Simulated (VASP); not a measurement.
# C (Cmme) in VASP: further runs

The runs below take C through single point, with r2SCAN.

Everything below comes from runs of VASP 6.6.1. Logs are shortened: lines on timing, memory, paths and dates and some standing lists are left out, and cuts for length are marked.

## Step 1: The cell of the first run

The structure is orthorhombic, space group Cmme (No. 67). Conventional cell: a = 2.476 Å, b = 4.289 Å, c = 7.233 Å, α = 90.00°, β = 90.00°, γ = 90.00°. Within 1.9 Å of C (site symmetry m) lie 3 C at 1.43 Å.

## Step 2: Single point, r2SCAN

Input file POSCAR:

```
C
1.0
    1.2381996338     -2.1446398055      0.0000000000
    1.2381996338      2.1446398055      0.0000000000
    0.0000000000      0.0000000000      7.2325559117
C
4
Direct
    0.0833800000      0.9166200000      0.7531400000
    0.5833800000      0.4166200000      0.2468600000
    0.9166200000      0.0833800000      0.2468600000
    0.4166200000      0.5833800000      0.7531400000
```

Input file INCAR.step1:

```
SYSTEM = C
  PREC = Accurate
  ENCUT = 520
  ISMEAR = 1
  SIGMA = 0.1
  LREAL = .FALSE.
  LASPH = .TRUE.
  NELM = 100
  NBANDS = 16
  GGA = PE
  ALGO = Normal
  EDIFF = 1E-4
  LWAVE = .TRUE.
  LCHARG = .FALSE.
```

Input file INCAR.step2:

```
SYSTEM = C
  PREC = Accurate
  ENCUT = 520
  EDIFF = 1E-6
  ISMEAR = 1
  SIGMA = 0.1
  LREAL = .FALSE.
  LASPH = .TRUE.
  NELM = 100
  ALGO = Normal
  ISIF = 2
  LWAVE = .FALSE.
  LCHARG = .FALSE.
  METAGGA = R2SCAN
  LMIXTAU = .TRUE.
  NBANDS = 16
  ISTART = 1
```

Input file KPOINTS:

```
Automatic mesh
0
G
  11 11 4
  0 0 0
```

Potentials or basis: VASP PAW PBE potentials, release 64 (C).

Launch:

```console
$ cat potpaw_PBE.64/C/POTCAR > POTCAR
$ cp INCAR.step1 INCAR
$ mpirun -np 1 vasp_std > vasp.out
$ cp INCAR.step2 INCAR
$ mpirun -np 1 vasp_std > vasp.out
```

OUTCAR:

```text
SYSTEM = C
   PREC = Accurate
   ENCUT = 520
   EDIFF = 1E-6
   ISMEAR = 1
   LREAL = .FALSE.
   LASPH = .TRUE.
   NELM = 100
   ISIF = 2
   METAGGA = R2SCAN
   ISTART = 1

 ion  position               nearest neighbor table
   1  0.083  0.917  0.753-   4 1.43   4 1.43   4 1.43
   2  0.583  0.417  0.247-   3 1.43   3 1.43   3 1.43
   3  0.917  0.083  0.247-   2 1.43   2 1.43   2 1.43
   4  0.417  0.583  0.753-   1 1.43   1 1.43   1 1.43

  LATTYP: Found a hexagonal cell.
 ALAT       =     2.4764123704
 C/A-ratio  =     2.9205781711

  Lattice vectors:

 A1 = (   1.2381996338,  -2.1446398055,   0.0000000000)
 A2 = (   1.2381996338,   2.1446398055,   0.0000000000)
 A3 = (   0.0000000000,   0.0000000000,   7.2325559117)

Analysis of symmetry for initial positions (statically):
=====================================================================
 Subroutine PRICEL returns:
 Original cell was already a primitive cell.

 Routine SETGRP: Setting up the symmetry group for a
 hexagonal supercell.

 Subroutine GETGRP returns: Found  8 space group operations
 (whereof  4 operations were pure point group operations)
 out of a pool of 24 trial point group operations.

The static configuration has the point symmetry C_2h.
 The point group associated with its full space group is D_2h.

Analysis of symmetry for dynamics (positions and initial velocities):
=====================================================================
 Subroutine PRICEL returns:
 Original cell was already a primitive cell.

 Routine SETGRP: Setting up the symmetry group for a
 hexagonal supercell.

 Subroutine GETGRP returns: Found  8 space group operations
 (whereof  4 operations were pure point group operations)
 out of a pool of 24 trial point group operations.

The dynamic configuration has the point symmetry C_2h.
 The point group associated with its full space group is D_2h.

 Subroutine INISYM returns: Found  8 space group operations
 (whereof  4 operations are pure point group operations),
 and found     1 'primitive' translations

----------------------------------------------------------------------------------------

                                     Primitive cell

  volume of cell :      38.4120

  direct lattice vectors                    reciprocal lattice vectors
     1.238199634 -2.144639806  0.000000000     0.403812105 -0.233139383  0.000000000
     1.238199634  2.144639806  0.000000000     0.403812105  0.233139383  0.000000000
     0.000000000  0.000000000  7.232555912     0.000000000  0.000000000  0.138263708

  length of vectors
     2.476412370  2.476412370  7.232555912     0.466281232  0.466281232  0.138263708

  position of ions in fractional coordinates (direct lattice)
     0.083380000  0.916620000  0.753140000
     0.583380000  0.416620000  0.246860000
     0.916620000  0.083380000  0.246860000
     0.416620000  0.583380000  0.753140000

  ion indices of the primitive-cell ions
   primitive index   ion index
                 1           1
                 2           2
                 3           3
                 4           4

----------------------------------------------------------------------------------------

 KPOINTS: Automatic mesh

Automatic generation of k-mesh.
 Grid dimensions read from file:
 generate k-points for:   11   11    4

 Generating k-lattice:

  Cartesian coordinates                     Fractional coordinates (reciprocal lattice)
     0.036710191 -0.021194489  0.000000000     0.090909091 -0.000000000  0.000000000
     0.036710191  0.021194489  0.000000000    -0.000000000  0.090909091  0.000000000
     0.000000000  0.000000000  0.034565927     0.000000000  0.000000000  0.250000000

  Length of vectors
     0.042389203  0.042389203  0.034565927

  Shift w.r.t. Gamma in fractional coordinates (k-lattice)
     0.000000000  0.000000000  0.000000000

 Subroutine IBZKPT returns following result:
 ===========================================

 Found    108 irreducible k-points:

 Following reciprocal coordinates:
            Coordinates               Weight
  0.000000  0.000000  0.000000      1.000000
  0.090909 -0.000000  0.000000      4.000000
 -0.090909  0.090909  0.000000      2.000000
  0.181818  0.000000  0.000000      4.000000
 -0.181818  0.181818  0.000000      2.000000
  0.272727 -0.000000  0.000000      4.000000
[... 16 lines left out ...]
  0.454545  0.090909  0.000000      4.000000
  0.454545  0.454545  0.000000      2.000000
 [... further k-points ...]
   k-points           NKPTS =    108   k-points in BZ     NKDIM =    108   number of bands    NBANDS=     16
   number of dos      NEDOS =    301   number of ions     NIONS =      4
   total plane-waves  NPLWV =  17496
   dimension x,y,z NGX =    18 NGY =   18 NGZ =   54
   dimension x,y,z NGXF=    36 NGYF=   36 NGZF=  108
   ions per type =               4
   NGX,Y,Z   is equivalent  to a cutoff of  12.08, 12.08, 12.41 a.u.
   NGXF,Y,Z  is equivalent  to a cutoff of  24.17, 24.17, 24.82 a.u.
 SYSTEM =  C
   PREC   = accura    normal or accurate (medium, high low for compatibility)
   ISTART =      1    job   : 0-new  1-cont  2-samecut
   ICHARG =      0    charge: 1-file 2-atom 10-const
   ISPIN  =      1    spin polarized calculation?
   LNONCOLLINEAR =      F non collinear calculations
   LSORBIT =      F    spin-orbit coupling
   LASPH  =      T    aspherical Exc in radial PAW
   ENCUT  =  520.0 eV  38.22 Ry    6.18 a.u.   4.60  4.60 13.45*2*pi/ulx,y,z
   NELM   =    100;   NELMIN=  2; NELMDL=  0     # of ELM steps
   EDIFF  = 0.1E-05   stopping-criterion for ELM
   LREAL  =      F    real-space projection
   EDIFFG = 0.1E-04   stopping-criterion for IOM
   NSW    =      0    number of steps for IOM
   IBRION =     -1    ionic relax: 0-MD 1-quasi-New 2-CG
   NFREE  =      0    steps in history (QN), initial steepest desc. (CG)
   ISIF   =      2    stress and relaxation
   ISYM   =      2    0-nonsym 1-usesym 2-fastsym
   POTIM  = 0.5000    time-step for ionic-motion
   TEBEG  =    0.0;   TEEND  =   0.0 temperature during run
   PSTRESS=    0.0 pullay stress
   NELECT =      16.0000    total number of electrons
   NUPDOWN=      -1.0000    fix difference up-down
   EMIN   =  10.00;   EMAX   =-10.00  energy-range for DOS
   EFERMI =   0.00;   METHOD = LEGACY
   ISMEAR =     1;   SIGMA  =   0.10  broadening in eV -4-tet -1-fermi 0-gaus
   EFERMI_NEDOS =   21; number of points for ismear=-14 and -15
   IALGO  =     38    algorithm
   IMIX   =      4    mixing-type and parameters
     AMIX     =   0.40;   BMIX     =  1.00
     AMIX_MAG =   1.60;   BMIX_MAG =  1.00
  volume/ion in A,a.u.               =       9.60        64.80
  Fermi-wavevector in a.u.,A,eV,Ry     =   1.222623  2.310422 20.338083  1.494807
  Thomas-Fermi vector in A             =   2.357763
   LORBIT       =      0    0 simple, 1 ext, 2 COOP (PROOUT), +10 PAW based schemes
   METAGGA = R2SCAN    functional components
   LHFCALC =     F    Hartree Fock is set to
   AEXX    =    0.0000 exact exchange contribution
   IVDW    =     0    specifies the selected vdW correction
   LEPSILON=     F    determine dielectric tensor
   LRPA    =     F    only Hartree local field effects (RPA)
 non-spin polarized calculation
 Methfessel and Paxton  Order N= 1 SIGMA  =   0.10
  energy-cutoff  :      520.00
  volume of cell :       38.41
 maximum number of plane-waves:      1052
   NGX =  9   NGY =  9   NGZ = 27

 number of electron      15.9999996 magnetization

 Free energy of the ion-electron system (eV)
  ---------------------------------------------------
  ext. energy  EPLUGINS =         0.00000000
  ---------------------------------------------------
  free energy    TOTEN  =       -39.73507777 eV

  energy without entropy =      -39.73510887  energy(sigma->0) =      -39.73508814

 E-fermi :   3.6758     XC(G=0): -10.5531

 val. band max:        3.5938321254   @ k =   0.3636   0.3636   0.0000
 cond. band min:       4.5683786327   @ k =   0.3636   0.2727   0.0000
 fundamental gap:      0.9745465073
 Fermi energy:         3.6758131209

 k-point     1 :       0.0000    0.0000    0.0000
  band No.  band energies     occupation
      1     -16.8103      2.00000
      2     -16.6458      2.00000
      3      -4.6959      2.00000
      4      -3.3217      2.00000
      5       0.6771      2.00000
      6       0.6831      2.00000
[... 8 lines left out ...]
     15      16.0658      0.00000
     16      16.1516      0.00000

 k-point     2 :       0.0909   -0.0000    0.0000
  band No.  band energies     occupation
      1     -16.6048      2.00000
      2     -16.4423      2.00000
      3      -4.4486      2.00000
      4      -3.0852      2.00000
      5      -0.1437      2.00000
      6      -0.1237      2.00000
[... 8 lines left out ...]
     15      15.3070      0.00000
     16      15.4598      0.00000

 k-point     3 :      -0.0909    0.0909    0.0000
  band No.  band energies     occupation
      1     -16.6048      2.00000
      2     -16.4423      2.00000
      3      -4.4488      2.00000
      4      -3.0847      2.00000
      5      -0.1502      2.00000
      6      -0.1351      2.00000
[... 8 lines left out ...]
     15      15.3734      0.00000
     16      15.3925      0.00000

 k-point     4 :       0.1818    0.0000    0.0000
  band No.  band energies     occupation
      1     -15.9906      2.00000
      2     -15.8341      2.00000
      3      -3.7131      2.00000
      4      -2.3849      2.00000
      5      -2.1590      2.00000
      6      -2.1205      2.00000
[... 8 lines left out ...]
     15      15.5812      0.00000
     16      15.5816      0.00000
[... 324 lines left out ...]
 k-point    22 :      -0.4545    0.3636    0.0000
  band No.  band energies     occupation
      1     -12.6314      2.00000
      2     -12.5042      2.00000
      3      -8.2563      2.00000
      4      -8.1729      2.00000
      5      -3.3058      2.00000
      6      -3.2699      2.00000
[... 8 lines left out ...]
     15      17.7911      0.00000
     16      20.4681      0.00000

 k-point    23 :       0.4545    0.0909    0.0000
  band No.  band energies     occupation
      1     -11.1853      2.00000
      2     -11.1853      2.00000
      3      -9.8863      2.00000
      4      -9.8843      2.00000
      5      -3.5142      2.00000
      6      -3.4851      2.00000
[... 8 lines left out ...]
     15      17.5699      0.00000
     16      18.1227      0.00000

 k-point    24 :       0.4545    0.4545    0.0000
  band No.  band energies     occupation
      1     -11.2389      2.00000
      2     -11.1190      2.00000
      3      -9.9419      2.00000
      4      -9.8486      2.00000
      5      -3.5133      2.00000
      6      -3.4764      2.00000
[... 8 lines left out ...]
     15      17.1365      0.00000
     16      20.0717      0.00000

 [... further k-points ...]
[... 5 lines left out ...]
  --------------------------------------------------------------------------------------
  -------------------------------------------------------------------------------------
  Total       -2.0799239     -2.0505586     -0.0766554      0.0000000      0.0000000      0.0000000
  in kB      -86.7543373    -85.5295016     -3.1973226      0.0000000      0.0000000      0.0000000
  external PRESSURE =     -58.4937205 kB  Pullay stress =       0.0000000 kB

 VOLUME and BASIS-vectors are now :
 -----------------------------------------------------------------------------
  energy-cutoff  :      520.00
  volume of cell :       38.41
      direct lattice vectors                 reciprocal lattice vectors
     1.238199634 -2.144639806  0.000000000     0.403812105 -0.233139383  0.000000000
     1.238199634  2.144639806  0.000000000     0.403812105  0.233139383  0.000000000
     0.000000000  0.000000000  7.232555912     0.000000000  0.000000000  0.138263708

 POSITION                                       TOTAL-FORCE (eV/Angst)
 -----------------------------------------------------------------------------------
      1.23820      1.78700      5.44713         0.000000      0.039535     -0.006577
      1.23820     -0.35764      1.78543         0.000000      0.039535      0.006577
      1.23820     -1.78700      1.78543         0.000000     -0.039535      0.006577
      1.23820      0.35764      5.44713         0.000000     -0.039535     -0.006577
 -----------------------------------------------------------------------------------
    total drift:                               -0.000000      0.000000     -0.000000

  FREE ENERGIE OF THE ION-ELECTRON SYSTEM (eV)
  ---------------------------------------------------
  free  energy   TOTEN  =       -39.7350777743 eV

  energy  without entropy=      -39.7351088679  energy(sigma->0) =      -39.73508814
```

Run time: 88 s. Hardware: 1 thread of Intel Xeon 6975P-C (Granite Rapids), shared host; peak memory 0.17 GiB.

Results:

- Free energy: -39.7351 eV
- Pressure: -5.8 GPa
- Largest force: 0.040 eV/Å

Forces in eV/Å, atoms in the order of the input:
```
C    0.000  0.040 -0.007
C    0.000  0.040  0.007
C    0.000 -0.040  0.007
C    0.000 -0.040 -0.007
```

Stress tensor (GPa, compression positive):
```
-8.68  0.00  0.00
 0.00 -8.55  0.00
 0.00  0.00 -0.32
```

Caveat: the stress differs along the axes, from -9 to -0 GPa; the PAW data sets were made with another functional, which shifts forces and pressure a little.

## Step 3: Single point, r2SCAN

This run uses another cell than the first one, of 9.84 Å³/atom.

Input file POSCAR:

```
C
1.0
    1.2481855460     -2.1619360347      0.0000000000
    1.2481855460      2.1619360347      0.0000000000
    0.0000000000      0.0000000000      7.2908854944
C
4
Direct
    0.0833800000      0.9166200000      0.7531400000
    0.5833800000      0.4166200000      0.2468600000
    0.9166200000      0.0833800000      0.2468600000
    0.4166200000      0.5833800000      0.7531400000
```

Input file INCAR.step1:

```
PREC     = Accurate       # precision mode
ENCUT    = 520            # plane-wave cutoff, eV
ISMEAR   = 1              # smearing method
SIGMA    = 0.1            # smearing width, eV
LREAL    = F              # projectors in reciprocal space
LASPH    = T              # aspherical terms in the spheres
NELM     = 60             # most SCF steps
NBANDS   = 16             # bands
GGA      = PE             # functional
ALGO     = Normal         # electronic algorithm
EDIFF    = 1E-4           # SCF threshold, eV
LWAVE    = T              # write WAVECAR
LCHARG   = F              # write CHGCAR
```

Input file INCAR.step2:

```
PREC     = Accurate       # precision mode
ENCUT    = 520            # plane-wave cutoff, eV
EDIFF    = 1E-7           # SCF threshold, eV
ISMEAR   = 1              # smearing method
SIGMA    = 0.1            # smearing width, eV
LREAL    = F              # projectors in reciprocal space
LASPH    = T              # aspherical terms in the spheres
NELM     = 60             # most SCF steps
ALGO     = Normal         # electronic algorithm
ISIF     = 2              # what is computed and relaxed
LWAVE    = F              # write WAVECAR
LCHARG   = F              # write CHGCAR
METAGGA  = R2SCAN         # meta-GGA
LMIXTAU  = T            
NBANDS   = 16             # bands
ISTART   = 1
```

Input file KPOINTS:

```
regular mesh
0
Gamma
  11 11 4
```

Potentials or basis: VASP PAW PBE potentials, release 64 (C).

Launch:

```console
$ cat potpaw_PBE.64/C/POTCAR > POTCAR
$ cp INCAR.step1 INCAR
$ mpirun -np 1 vasp_std > vasp.out
$ cp INCAR.step2 INCAR
$ mpirun -np 1 vasp_std > vasp.out
```

Run time: 2 min. Hardware: 1 thread of Intel Xeon 6975P-C (Granite Rapids), shared host; peak memory 0.18 GiB.

The run converged. Its results:

| Property | Result |
| --- | --- |
| Free energy | -39.6848 eV |
| Pressure | -11.5 GPa |
| Largest force | 0.038 eV/Å |

Forces in eV/Å, atoms in the order of the input:
```
C    0.000  0.038 -0.006
C    0.000  0.038  0.006
C    0.000 -0.038  0.006
C    0.000 -0.038 -0.006
```

Stress tensor (GPa, compression positive):
```
-17.15   0.00   0.00
  0.00 -17.05   0.00
  0.00   0.00  -0.40
```

Caveat: the stress differs along the axes, from -17 to -0 GPa; the PAW data sets were made with another functional, which shifts forces and pressure a little.
